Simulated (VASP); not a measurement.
# AlN (Imm2) in VASP: single point with PBE

Aim: the single point of AlN with PBE.

Program: VASP 6.6.1. These are calculated values, not measurements. Logs are shortened: lines on timing, memory, paths and dates and some standing lists are left out, and cuts for length are marked.

## Step 1: The cell of the first run

Symmetry: Imm2, No. 44, orthorhombic system. Conventional cell: a = 3.091 Å, b = 3.165 Å, c = 4.476 Å, α = 90.00°, β = 90.00°, γ = 90.00°. Al (site symmetry mm2) has 4 N at 1.92 to 1.93 Å within 2.5 Å. Within 2.5 Å of N (site symmetry mm2) lie 4 Al at 1.92 to 1.93 Å.

## Step 2: Single point, PBE

INCAR reads:

```
SYSTEM = AlN
ALGO = Normal
EDIFF = 1E-6
ENCUT = 600
GGA = PE
GGA_COMPAT = .FALSE.
ISIF = 2
ISMEAR = 0
LASPH = .TRUE.
LCHARG = .FALSE.
LREAL = .FALSE.
LWAVE = .FALSE.
NBANDS = 16
NELM = 120
PREC = Accurate
SIGMA = 0.01
```

KPOINTS reads:

```
k-points
0
G
  4 4 4
  0 0 0
```

POSCAR reads:

```
AlN
1.0
    3.1648866309      0.0000000000      0.0000000000
    0.0000000000      4.4758255968      0.0000000000
    0.0000000000      0.0000000000      3.0912713701
Al N
2 2
Direct
    0.0000000000     -0.0013718303      0.0000000000
    0.5000000000      0.4986281697      0.5000000000
    0.0000000000      0.2513718303      0.5000000000
    0.5000000000      0.7513718303      0.0000000000
```

Potentials or basis: VASP PAW PBE potentials, release 64 (Al, N).

Started as:

```
$ cat potpaw_PBE.64/Al/POTCAR potpaw_PBE.64/N/POTCAR > POTCAR
$ mpirun -np 1 vasp_std > vasp.out
```

OUTCAR:

```text
SYSTEM = AlN
   EDIFF = 1E-6
   ENCUT = 600
   GGA = PE
   ISIF = 2
   ISMEAR = 0
   LASPH = .TRUE.
   LREAL = .FALSE.
   NELM = 120
   PREC = Accurate

 ion  position               nearest neighbor table
   1  0.000  0.999  0.000-   3 1.92   3 1.92   4 1.93   4 1.93   2 3.15   2 3.15   2 3.15   2 3.15
                             2 3.15   2 3.15   2 3.15   2 3.15
   2  0.500  0.499  0.500-   4 1.92   4 1.92   3 1.93   3 1.93   1 3.15   1 3.15   1 3.15   1 3.15
                             1 3.15   1 3.15   1 3.15   1 3.15
   3  0.000  0.251  0.500-   1 1.92   1 1.92   2 1.93   2 1.93
   4  0.500  0.751  0.000-   2 1.92   2 1.92   1 1.93   1 1.93

  LATTYP: Found a simple orthorhombic cell.
 ALAT       =     3.0912713701
 B/A-ratio  =     1.0238139108
 C/A-ratio  =     1.4478915181

  Lattice vectors:

 A1 = (   0.0000000000,   0.0000000000,   3.0912713701)
 A2 = (   3.1648866309,   0.0000000000,   0.0000000000)
 A3 = (   0.0000000000,   4.4758255968,   0.0000000000)

Analysis of symmetry for initial positions (statically):
=====================================================================
 Subroutine PRICEL returns following result:

  LATTYP: Found a body centered orthorhombic cell.
 ALAT       =     3.0912713701
 B/A-ratio  =     1.0238139108
 C/A-ratio  =     1.4478915181

  Lattice vectors:

 A1 = (  -1.5824433154,  -2.2379127984,  -1.5456356850)
 A2 = (   1.5824433154,  -2.2379127984,   1.5456356850)
 A3 = (  -1.5824433154,   2.2379127984,   1.5456356850)

   2 primitive cells build up your supercell.

 Routine SETGRP: Setting up the symmetry group for a
 simple orthorhombic supercell.

 Subroutine GETGRP returns: Found  4 space group operations
 (whereof  4 operations were pure point group operations)
 out of a pool of  8 trial point group operations.

The static configuration has the point symmetry C_2v.

Analysis of symmetry for dynamics (positions and initial velocities):
=====================================================================
 Subroutine PRICEL returns following result:

  LATTYP: Found a body centered orthorhombic cell.
 ALAT       =     3.0912713701
 B/A-ratio  =     1.0238139108
 C/A-ratio  =     1.4478915181

  Lattice vectors:

 A1 = (  -1.5824433154,  -2.2379127984,  -1.5456356850)
 A2 = (   1.5824433154,  -2.2379127984,   1.5456356850)
 A3 = (  -1.5824433154,   2.2379127984,   1.5456356850)

   2 primitive cells build up your supercell.

 Routine SETGRP: Setting up the symmetry group for a
 simple orthorhombic supercell.

 Subroutine GETGRP returns: Found  4 space group operations
 (whereof  4 operations were pure point group operations)
 out of a pool of  8 trial point group operations.

The dynamic configuration has the point symmetry C_2v.

 Subroutine INISYM returns: Found  4 space group operations
 (whereof  4 operations are pure point group operations),
 and found     2 'primitive' translations

----------------------------------------------------------------------------------------

                                     Primitive cell

  volume of cell :      21.8947

  direct lattice vectors                    reciprocal lattice vectors
    -1.582443315 -2.237912798 -1.545635685    -0.315967084 -0.223422468  0.000000000
     1.582443315 -2.237912798  1.545635685    -0.000000000 -0.223422468  0.323491496
    -1.582443315  2.237912798  1.545635685    -0.315967084  0.000000000  0.323491496

  length of vectors
     3.146644278  3.146644278  3.146644278     0.386979066  0.393146725  0.452196800

  position of ions in fractional coordinates (direct lattice)
     0.001371830  0.001371830  0.000000000
     0.748628170  0.248628170  0.500000000

  ion indices of the primitive-cell ions
   primitive index   ion index
                 1           1
                 2           4

----------------------------------------------------------------------------------------

 KPOINTS: k-points

Automatic generation of k-mesh.
 Grid dimensions read from file:
 generate k-points for:    4    4    4

 Generating k-lattice:

  Cartesian coordinates                     Fractional coordinates (reciprocal lattice)
     0.078991771  0.000000000  0.000000000     0.250000000  0.000000000  0.000000000
     0.000000000  0.055855617  0.000000000     0.000000000  0.250000000  0.000000000
     0.000000000  0.000000000  0.080872874     0.000000000  0.000000000  0.250000000

  Length of vectors
     0.078991771  0.055855617  0.080872874

  Shift w.r.t. Gamma in fractional coordinates (k-lattice)
     0.000000000  0.000000000  0.000000000

 Subroutine IBZKPT returns following result:
 ===========================================

 Found     27 irreducible k-points:

 Following reciprocal coordinates:
            Coordinates               Weight
  0.000000  0.000000  0.000000      1.000000
  0.250000  0.000000  0.000000      2.000000
  0.500000  0.000000  0.000000      1.000000
  0.000000  0.250000  0.000000      2.000000
  0.250000  0.250000  0.000000      4.000000
  0.500000  0.250000  0.000000      2.000000
[... 16 lines left out ...]
  0.250000  0.250000  0.500000      4.000000
  0.500000  0.250000  0.500000      2.000000
 [... further k-points ...]
   k-points           NKPTS =     27   k-points in BZ     NKDIM =     27   number of bands    NBANDS=     16
   number of dos      NEDOS =    301   number of ions     NIONS =      4
   total plane-waves  NPLWV =  28224
   dimension x,y,z NGX =    28 NGY =   36 NGZ =   28
   dimension x,y,z NGXF=    56 NGYF=   72 NGZF=   56
   ions per type =               2   2
   NGX,Y,Z   is equivalent  to a cutoff of  14.71, 13.37, 15.06 a.u.
   NGXF,Y,Z  is equivalent  to a cutoff of  29.42, 26.74, 30.12 a.u.
 SYSTEM =  AlN
   PREC   = accura    normal or accurate (medium, high low for compatibility)
   ISTART =      0    job   : 0-new  1-cont  2-samecut
   ICHARG =      2    charge: 1-file 2-atom 10-const
   ISPIN  =      1    spin polarized calculation?
   LNONCOLLINEAR =      F non collinear calculations
   LSORBIT =      F    spin-orbit coupling
   LASPH  =      T    aspherical Exc in radial PAW
   ENCUT  =  600.0 eV  44.10 Ry    6.64 a.u.   6.32  8.94  6.17*2*pi/ulx,y,z
   NELM   =    120;   NELMIN=  2; NELMDL= -5     # of ELM steps
   EDIFF  = 0.1E-05   stopping-criterion for ELM
   LREAL  =      F    real-space projection
   EDIFFG = 0.1E-04   stopping-criterion for IOM
   NSW    =      0    number of steps for IOM
   IBRION =     -1    ionic relax: 0-MD 1-quasi-New 2-CG
   NFREE  =      0    steps in history (QN), initial steepest desc. (CG)
   ISIF   =      2    stress and relaxation
   ISYM   =      2    0-nonsym 1-usesym 2-fastsym
   POTIM  = 0.5000    time-step for ionic-motion
   TEBEG  =    0.0;   TEEND  =   0.0 temperature during run
   PSTRESS=    0.0 pullay stress
   NELECT =      16.0000    total number of electrons
   NUPDOWN=      -1.0000    fix difference up-down
   EMIN   =  10.00;   EMAX   =-10.00  energy-range for DOS
   EFERMI =   0.00;   METHOD = LEGACY
   ISMEAR =     0;   SIGMA  =   0.01  broadening in eV -4-tet -1-fermi 0-gaus
   EFERMI_NEDOS =   21; number of points for ismear=-14 and -15
   IALGO  =     38    algorithm
   IMIX   =      4    mixing-type and parameters
     AMIX     =   0.40;   BMIX     =  1.00
     AMIX_MAG =   1.60;   BMIX_MAG =  1.00
  volume/ion in A,a.u.               =      10.95        73.88
  Fermi-wavevector in a.u.,A,eV,Ry     =   1.170376  2.211690 18.636983  1.369780
  Thomas-Fermi vector in A             =   2.306835
   LORBIT       =      0    0 simple, 1 ext, 2 COOP (PROOUT), +10 PAW based schemes
   GGA     = PE    functional components
   LHFCALC =     F    Hartree Fock is set to
   AEXX    =    0.0000 exact exchange contribution
   IVDW    =     0    specifies the selected vdW correction
   LEPSILON=     F    determine dielectric tensor
   LRPA    =     F    only Hartree local field effects (RPA)
 non-spin polarized calculation
 Gauss-broadening in eV      SIGMA  =   0.01
  energy-cutoff  :      600.00
  volume of cell :       43.79
 maximum number of plane-waves:      1476
 NGX is ok and might be reduce to    28

 number of electron      16.0000000 magnetization

 Free energy of the ion-electron system (eV)
  ---------------------------------------------------
  ext. energy  EPLUGINS =         0.00000000
  ---------------------------------------------------
  free energy    TOTEN  =       -29.63897561 eV

  energy without entropy =      -29.63897561  energy(sigma->0) =      -29.63897561

 E-fermi :   5.7415     XC(G=0): -10.7169

 val. band max:        5.6355942845   @ k =   0.0000   0.0000   0.0000
 cond. band min:       8.7859737752   @ k =   0.5000   0.0000   0.5000
 fundamental gap:      3.1503794908
 Fermi energy:         5.7415311772

 k-point     1 :       0.0000    0.0000    0.0000
  band No.  band energies     occupation
      1      -9.1794      2.00000
      2      -6.7139      2.00000
      3       0.6882      2.00000
      4       3.7044      2.00000
      5       4.0240      2.00000
      6       5.4496      2.00000
[... 8 lines left out ...]
     15      18.6890      0.00000
     16      20.6078      0.00000

 k-point     2 :       0.2500    0.0000    0.0000
  band No.  band energies     occupation
      1      -8.6388      2.00000
      2      -6.7404      2.00000
      3       1.2852      2.00000
      4       1.9798      2.00000
      5       3.2579      2.00000
      6       4.3897      2.00000
[... 8 lines left out ...]
     15      18.2171      0.00000
     16      19.4241      0.00000

 k-point     3 :       0.5000    0.0000    0.0000
  band No.  band energies     occupation
      1      -7.4277      2.00000
      2      -7.4277      2.00000
      3       1.2377      2.00000
      4       1.2377      2.00000
      5       3.0404      2.00000
      6       3.0404      2.00000
[... 8 lines left out ...]
     15      17.9441      0.00000
     16      17.9441      0.00000
[... 362 lines left out ...]
 k-point    23 :       0.2500    0.2500    0.5000
  band No.  band energies     occupation
      1      -6.9865      2.00000
      2      -6.9865      2.00000
      3       0.9101      2.00000
      4       0.9101      2.00000
      5       3.2653      2.00000
      6       3.2653      2.00000
[... 8 lines left out ...]
     15      18.3825      0.00000
     16      18.3825      0.00000

 k-point    24 :       0.5000    0.2500    0.5000
  band No.  band energies     occupation
      1      -6.6414      2.00000
      2      -6.6414      2.00000
      3       1.1183      2.00000
      4       1.1183      2.00000
      5       3.1901      2.00000
      6       3.1901      2.00000
[... 8 lines left out ...]
     15      18.6856      0.00000
     16      18.6856      0.00000

 [... further k-points ...]
[... 5 lines left out ...]
  --------------------------------------------------------------------------------------
  -------------------------------------------------------------------------------------
  Total       -2.3010751     -1.8052111     -0.0356066      0.0000000      0.0000000      0.0000000
  in kB      -84.1924067    -66.0495907     -1.3027837      0.0000000      0.0000000      0.0000000
  external PRESSURE =     -50.5149271 kB  Pullay stress =       0.0000000 kB

 VOLUME and BASIS-vectors are now :
 -----------------------------------------------------------------------------
  energy-cutoff  :      600.00
  volume of cell :       43.79
      direct lattice vectors                 reciprocal lattice vectors
     3.164886631  0.000000000  0.000000000     0.315967084  0.000000000  0.000000000
     0.000000000  4.475825597  0.000000000     0.000000000  0.223422468  0.000000000
     0.000000000  0.000000000  3.091271370     0.000000000  0.000000000  0.323491496

 POSITION                                       TOTAL-FORCE (eV/Angst)
 -----------------------------------------------------------------------------------
      0.00000      4.46969      0.00000        -0.000000      0.002243      0.000000
      1.58244      2.23177      1.54564        -0.000000      0.002243      0.000000
      0.00000      1.12510      1.54564        -0.000000     -0.002243      0.000000
      1.58244      3.36301      0.00000         0.000000     -0.002243      0.000000
 -----------------------------------------------------------------------------------
    total drift:                                0.000000      0.000707     -0.000001

  FREE ENERGIE OF THE ION-ELECTRON SYSTEM (eV)
  ---------------------------------------------------
  free  energy   TOTEN  =       -29.6389756142 eV

  energy  without entropy=      -29.6389756142  energy(sigma->0) =      -29.63897561
```

It took 43 s on 1 thread of Intel Xeon 8481C, shared host; peak memory 0.17 GiB.

What came out:

- Free energy: -29.6390 eV
- Pressure: -5.1 GPa
- Band gap on the k mesh: 3.15 eV

Forces in eV/Å, atoms in the order of the input:
```
Al   0.000  0.002  0.000
Al   0.000  0.002  0.000
N    0.000 -0.002  0.000
N    0.000 -0.002  0.000
```

Stress tensor (GPa, compression positive):
```
-8.42  0.00  0.00
 0.00 -6.60  0.00
 0.00  0.00 -0.13
```

Caveat: the k points lie up to 0.51 Å⁻¹ apart. A k mesh can miss the band edges.
